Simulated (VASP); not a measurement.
# Cs3Ga (Pm-3m) in VASP: further runs

Cs3Ga is run at these levels: PBE; tasks: single point, relaxation of cell and atoms.

Everything below comes from runs of VASP 6.6.1. Logs are shortened: lines on timing, memory, paths and dates and some standing lists are left out, and cuts for length are marked.

### 1 The cell of the first run

The structure is cubic, space group Pm-3m (No. 221). The conventional cell has a = 6.472 Å, b = 6.472 Å, c = 6.472 Å, α = 90.00°, β = 90.00°, γ = 90.00°.

### 2 Single point, PBE

Contents of INCAR:

```
PREC = Accurate ; ENCUT = 520
EDIFF = 1E-6 ; ISMEAR = 0
SIGMA = 0.1 ; LREAL = False
LASPH = True ; NELM = 80
ALGO = Normal ; ISIF = 2
LWAVE = False ; LCHARG = False
GGA = PE ; NBANDS = 28
```

Contents of KPOINTS:

```
regular mesh
0
Gamma
  4 4 4
```

Contents of POSCAR:

```
Cs3Ga
1.0
    6.4723383276      0.0000000000      0.0000000000
    0.0000000000      6.4723383276      0.0000000000
    0.0000000000      0.0000000000      6.4723383276
Cs Ga
3 1
Direct
    0.0000000000      0.5000000000      0.5000000000
    0.5000000000      0.0000000000      0.5000000000
    0.5000000000      0.5000000000      0.0000000000
    0.0000000000      0.0000000000      0.0000000000
```

Potentials or basis: VASP PAW PBE potentials, release 64 (Cs_sv, Ga_d).

On the command line:

```sh
$ cat potpaw_PBE.64/Cs_sv/POTCAR potpaw_PBE.64/Ga_d/POTCAR > POTCAR
$ mpirun -np 1 vasp_std > vasp.out
```

OUTCAR:

```text
PREC = Accurate
   ENCUT = 520
   EDIFF = 1E-6
   ISMEAR = 0
   LREAL = False
   LASPH = True
   NELM = 80
   ISIF = 2
   GGA = PE

 ion  position               nearest neighbor table
   1  0.000  0.500  0.500-
   2  0.500  0.000  0.500-
   3  0.500  0.500  0.000-
   4  0.000  0.000  0.000-

  LATTYP: Found a simple cubic cell.
 ALAT       =     6.4723383276

  Lattice vectors:

 A1 = (   6.4723383276,   0.0000000000,   0.0000000000)
 A2 = (   0.0000000000,   6.4723383276,   0.0000000000)
 A3 = (   0.0000000000,   0.0000000000,   6.4723383276)

Analysis of symmetry for initial positions (statically):
=====================================================================
 Subroutine PRICEL returns:
 Original cell was already a primitive cell.

 Routine SETGRP: Setting up the symmetry group for a
 simple cubic supercell.

 Subroutine GETGRP returns: Found 48 space group operations
 (whereof 48 operations were pure point group operations)
 out of a pool of 48 trial point group operations.

The static configuration has the point symmetry O_h .

Analysis of symmetry for dynamics (positions and initial velocities):
=====================================================================
 Subroutine PRICEL returns:
 Original cell was already a primitive cell.

 Routine SETGRP: Setting up the symmetry group for a
 simple cubic supercell.

 Subroutine GETGRP returns: Found 48 space group operations
 (whereof 48 operations were pure point group operations)
 out of a pool of 48 trial point group operations.

The dynamic configuration has the point symmetry O_h .

 Subroutine INISYM returns: Found 48 space group operations
 (whereof 48 operations are pure point group operations),
 and found     1 'primitive' translations

----------------------------------------------------------------------------------------

                                     Primitive cell

  volume of cell :     271.1338

  direct lattice vectors                    reciprocal lattice vectors
     6.472338328  0.000000000  0.000000000     0.154503666  0.000000000  0.000000000
     0.000000000  6.472338328  0.000000000     0.000000000  0.154503666  0.000000000
     0.000000000  0.000000000  6.472338328     0.000000000  0.000000000  0.154503666

  length of vectors
     6.472338328  6.472338328  6.472338328     0.154503666  0.154503666  0.154503666

  position of ions in fractional coordinates (direct lattice)
     0.000000000  0.500000000  0.500000000
     0.500000000  0.000000000  0.500000000
     0.500000000  0.500000000  0.000000000
     0.000000000  0.000000000  0.000000000

  ion indices of the primitive-cell ions
   primitive index   ion index
                 1           1
                 2           2
                 3           3
                 4           4

----------------------------------------------------------------------------------------

 KPOINTS: regular mesh

Automatic generation of k-mesh.
 Grid dimensions read from file:
 generate k-points for:    4    4    4

 Generating k-lattice:

  Cartesian coordinates                     Fractional coordinates (reciprocal lattice)
     0.038625917  0.000000000  0.000000000     0.250000000  0.000000000  0.000000000
     0.000000000  0.038625917  0.000000000     0.000000000  0.250000000  0.000000000
     0.000000000  0.000000000  0.038625917     0.000000000  0.000000000  0.250000000

  Length of vectors
     0.038625917  0.038625917  0.038625917

  Shift w.r.t. Gamma in fractional coordinates (k-lattice)
     0.000000000  0.000000000  0.000000000

 Subroutine IBZKPT returns following result:
 ===========================================

 Found     10 irreducible k-points:

 Following reciprocal coordinates:
            Coordinates               Weight
  0.000000  0.000000  0.000000      1.000000
  0.250000  0.000000  0.000000      6.000000
  0.500000  0.000000  0.000000      3.000000
  0.250000  0.250000  0.000000     12.000000
  0.500000  0.250000  0.000000     12.000000
  0.500000  0.500000  0.000000      3.000000
  0.250000  0.250000  0.250000      8.000000
  0.500000  0.250000  0.250000     12.000000
  0.500000  0.500000  0.250000      6.000000
  0.500000  0.500000  0.500000      1.000000
   k-points           NKPTS =     10   k-points in BZ     NKDIM =     10   number of bands    NBANDS=     28
   number of dos      NEDOS =    301   number of ions     NIONS =      4
   total plane-waves  NPLWV = 110592
   dimension x,y,z NGX =    48 NGY =   48 NGZ =   48
   dimension x,y,z NGXF=    96 NGYF=   96 NGZF=   96
   ions per type =               3   1
   NGX,Y,Z   is equivalent  to a cutoff of  12.33, 12.33, 12.33 a.u.
   NGXF,Y,Z  is equivalent  to a cutoff of  24.66, 24.66, 24.66 a.u.
 SYSTEM =  unknown system
   PREC   = accura    normal or accurate (medium, high low for compatibility)
   ISTART =      0    job   : 0-new  1-cont  2-samecut
   ICHARG =      2    charge: 1-file 2-atom 10-const
   ISPIN  =      1    spin polarized calculation?
   LNONCOLLINEAR =      F non collinear calculations
   LSORBIT =      F    spin-orbit coupling
   LASPH  =      T    aspherical Exc in radial PAW
   ENCUT  =  520.0 eV  38.22 Ry    6.18 a.u.  12.03 12.03 12.03*2*pi/ulx,y,z
   NELM   =     80;   NELMIN=  2; NELMDL= -5     # of ELM steps
   EDIFF  = 0.1E-05   stopping-criterion for ELM
   LREAL  =      F    real-space projection
   EDIFFG = 0.1E-04   stopping-criterion for IOM
   NSW    =      0    number of steps for IOM
   IBRION =     -1    ionic relax: 0-MD 1-quasi-New 2-CG
   NFREE  =      0    steps in history (QN), initial steepest desc. (CG)
   ISIF   =      2    stress and relaxation
   ISYM   =      2    0-nonsym 1-usesym 2-fastsym
   POTIM  = 0.5000    time-step for ionic-motion
   TEBEG  =    0.0;   TEEND  =   0.0 temperature during run
   PSTRESS=    0.0 pullay stress
   NELECT =      40.0000    total number of electrons
   NUPDOWN=      -1.0000    fix difference up-down
   EMIN   =  10.00;   EMAX   =-10.00  energy-range for DOS
   EFERMI =   0.00;   METHOD = LEGACY
   ISMEAR =     0;   SIGMA  =   0.10  broadening in eV -4-tet -1-fermi 0-gaus
   EFERMI_NEDOS =   21; number of points for ismear=-14 and -15
   IALGO  =     38    algorithm
   IMIX   =      4    mixing-type and parameters
     AMIX     =   0.40;   BMIX     =  1.00
     AMIX_MAG =   1.60;   BMIX_MAG =  1.00
  volume/ion in A,a.u.               =      67.78       457.43
  Fermi-wavevector in a.u.,A,eV,Ry     =   0.865035  1.634679 10.181040  0.748285
  Thomas-Fermi vector in A             =   1.983219
   LORBIT       =      0    0 simple, 1 ext, 2 COOP (PROOUT), +10 PAW based schemes
   GGA     = PE    functional components
   LHFCALC =     F    Hartree Fock is set to
   AEXX    =    0.0000 exact exchange contribution
   IVDW    =     0    specifies the selected vdW correction
   LEPSILON=     F    determine dielectric tensor
   LRPA    =     F    only Hartree local field effects (RPA)
 non-spin polarized calculation
 Gauss-broadening in eV      SIGMA  =   0.10
  energy-cutoff  :      520.00
  volume of cell :      271.13
 maximum number of plane-waves:      7400
   NGX = 25   NGY = 25   NGZ = 25

 number of electron      40.0000033 magnetization

 Free energy of the ion-electron system (eV)
  ---------------------------------------------------
  ext. energy  EPLUGINS =         0.00000000
  ---------------------------------------------------
  free energy    TOTEN  =        -4.46681776 eV

  energy without entropy =       -4.43922111  energy(sigma->0) =       -4.45301943

 E-fermi :   1.4053     XC(G=0):  -6.6811

 val. band max:        1.3693249020   @ k =   0.2500   0.2500   0.2500
 cond. band min:       1.4349153050   @ k =   0.5000   0.5000   0.0000
 fundamental gap:      0.0655904029
 Fermi energy:         1.4052729579

 k-point     1 :       0.0000    0.0000    0.0000
  band No.  band energies     occupation
      1     -22.2597      2.00000
      2     -22.1966      2.00000
      3     -22.1966      2.00000
      4     -13.6791      2.00000
      5     -13.6791      2.00000
      6     -13.6791      2.00000
[... 20 lines left out ...]
     27       2.7029      0.00000
     28       2.7029      0.00000

 k-point     2 :       0.2500    0.0000    0.0000
  band No.  band energies     occupation
      1     -22.2517      2.00000
      2     -22.2046      2.00000
      3     -22.1965      2.00000
      4     -13.6791      2.00000
      5     -13.6791      2.00000
      6     -13.6791      2.00000
[... 20 lines left out ...]
     27       3.1476      0.00000
     28       3.5088      0.00000

 k-point     3 :       0.5000    0.0000    0.0000
  band No.  band energies     occupation
      1     -22.2387      2.00000
      2     -22.2176      2.00000
      3     -22.1964      2.00000
      4     -13.6792      2.00000
      5     -13.6792      2.00000
      6     -13.6791      2.00000
[... 20 lines left out ...]
     27       3.7233      0.00000
     28       4.0385      0.00000

 k-point     4 :       0.2500    0.2500    0.0000
  band No.  band energies     occupation
      1     -22.2446      2.00000
      2     -22.2070      2.00000
      3     -22.2011      2.00000
      4     -13.6792      2.00000
      5     -13.6791      2.00000
      6     -13.6791      2.00000
[... 20 lines left out ...]
     27       3.5039      0.00000
     28       3.7270      0.00000

 k-point     5 :       0.5000    0.2500    0.0000
  band No.  band energies     occupation
      1     -22.2325      2.00000
      2     -22.2175      2.00000
      3     -22.2026      2.00000
      4     -13.6792      2.00000
      5     -13.6792      2.00000
      6     -13.6791      2.00000
[... 20 lines left out ...]
     27       3.7813      0.00000
     28       3.8736      0.00000

 k-point     6 :       0.5000    0.5000    0.0000
  band No.  band energies     occupation
      1     -22.2175      2.00000
      2     -22.2174      2.00000
      3     -22.2174      2.00000
      4     -13.6792      2.00000
      5     -13.6792      2.00000
      6     -13.6791      2.00000
[... 20 lines left out ...]
     27       3.8765      0.00000
     28       3.9652      0.00000

 k-point     7 :       0.2500    0.2500    0.2500
  band No.  band energies     occupation
      1     -22.2386      2.00000
      2     -22.2070      2.00000
      3     -22.2070      2.00000
      4     -13.6791      2.00000
      5     -13.6791      2.00000
      6     -13.6791      2.00000
[... 20 lines left out ...]
     27       3.6210      0.00000
     28       3.6210      0.00000

 k-point     8 :       0.5000    0.2500    0.2500
  band No.  band energies     occupation
      1     -22.2280      2.00000
      2     -22.2174      2.00000
      3     -22.2069      2.00000
      4     -13.6792      2.00000
      5     -13.6791      2.00000
      6     -13.6791      2.00000
[... 20 lines left out ...]
     27       3.7178      0.00000
     28       3.8720      0.00000

 k-point     9 :       0.5000    0.5000    0.2500
  band No.  band energies     occupation
      1     -22.2174      2.00000
      2     -22.2173      2.00000
      3     -22.2173      2.00000
      4     -13.6791      2.00000
      5     -13.6791      2.00000
      6     -13.6791      2.00000
[... 20 lines left out ...]
     27       4.0801      0.00000
     28       4.0801      0.00000

 k-point    10 :       0.5000    0.5000    0.5000
  band No.  band energies     occupation
      1     -22.2173      2.00000
      2     -22.2173      2.00000
      3     -22.2173      2.00000
      4     -13.6791      2.00000
      5     -13.6791      2.00000
      6     -13.6791      2.00000
[... 20 lines left out ...]
     27       4.2661      0.00000
     28       4.2661      0.00000

------------------------ aborting loop because EDIFF is reached ----------------------------------------

  FORCE on cell =-STRESS in cart. coord.  units (eV):
  Direction    XX          YY          ZZ          XY          YZ          ZX
  --------------------------------------------------------------------------------------
  -------------------------------------------------------------------------------------
  Total        0.0307902      0.0307902      0.0307902     -0.0000000     -0.0000000     -0.0000000
  in kB        0.1819450      0.1819450      0.1819450     -0.0000000     -0.0000000     -0.0000000
  external PRESSURE =       0.1819450 kB  Pullay stress =       0.0000000 kB

 VOLUME and BASIS-vectors are now :
 -----------------------------------------------------------------------------
  energy-cutoff  :      520.00
  volume of cell :      271.13
      direct lattice vectors                 reciprocal lattice vectors
     6.472338328  0.000000000  0.000000000     0.154503666  0.000000000  0.000000000
     0.000000000  6.472338328  0.000000000     0.000000000  0.154503666  0.000000000
     0.000000000  0.000000000  6.472338328     0.000000000  0.000000000  0.154503666

 POSITION                                       TOTAL-FORCE (eV/Angst)
 -----------------------------------------------------------------------------------
      0.00000      3.23617      3.23617         0.000000      0.000000      0.000000
      3.23617      0.00000      3.23617         0.000000      0.000000      0.000000
      3.23617      3.23617      0.00000         0.000000      0.000000      0.000000
      0.00000      0.00000      0.00000         0.000000      0.000000      0.000000
 -----------------------------------------------------------------------------------
    total drift:                                0.000000     -0.000000     -0.000000

  FREE ENERGIE OF THE ION-ELECTRON SYSTEM (eV)
  ---------------------------------------------------
  free  energy   TOTEN  =        -4.4668177604 eV

  energy  without entropy=       -4.4392211094  energy(sigma->0) =       -4.45301943
```

Run time: 46 s. Hardware: 1 thread of Intel Xeon Platinum 8488C (Sapphire Rapids), shared host; peak memory 0.34 GiB.

Results:

```
Free energy            : -4.4668 eV
Pressure               : 0.0 GPa
Band gap on the k mesh : zero (bands 20 and 21 overlap by 0.63 eV)
```

Caveat: spin-orbit coupling is left out, which moves the levels of the heavy elements.

[end of part 1 of 2]

The gap in the log of VASP goes by the Fermi energy; the results here count the filled bands.